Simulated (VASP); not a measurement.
# MgSe (sol): single point with PBEsol

The system is MgSe (sol).

```
Mg Se
1.0
     0.00000    2.93885    2.93885
     2.93885    0.00000    2.93885
     2.93885    2.93885    0.00000
Mg Se
1 1
Direct
  0.00000 0.00000 0.00000
  0.25000 0.25000 0.25000
```

```yaml
Program: VASP 6.6.1
Task: single point
Functional: PBEsol
Potentials_or_basis: VASP PAW PBE potentials, release 64 (Mg, Se)
Cutoff: 600 eV
k_mesh: 6 × 6 × 6
Occupations: gaussian, width 0.01 eV
Spin: no spin polarisation
```

- Pressure: 1.5 GPa
- Band gap on the k mesh: 2.65 eV, direct

Levels at points of the mesh, in eV from the valence-band top:
| k point | band 2 | band 3 | band 4 | band 5 | band 6 | band 7 |
| --- | --- | --- | --- | --- | --- | --- |
| (0.00, 0.00, 0.00) | 0.00 | 0.00 | 0.00 | 2.65 | 7.14 | 7.14 |
| (0.50, 0.00, 0.00) | -3.37 | -0.38 | -0.38 | 4.24 | 6.90 | 6.90 |
| (0.50, 0.50, 0.00) | -3.07 | -1.17 | -1.17 | 3.25 | 4.85 | 10.92 |

It took 8.6 s on 1 thread of Intel(R) Xeon(R) Platinum 8559C (Emerald Rapids), on a shared host, peak memory 0.2 GiB.

Caveat: the PAW data sets were made with another functional, which shifts forces and pressure a little. Expect the measured gap to be larger: semilocal functionals such as PBEsol lack the derivative discontinuity.
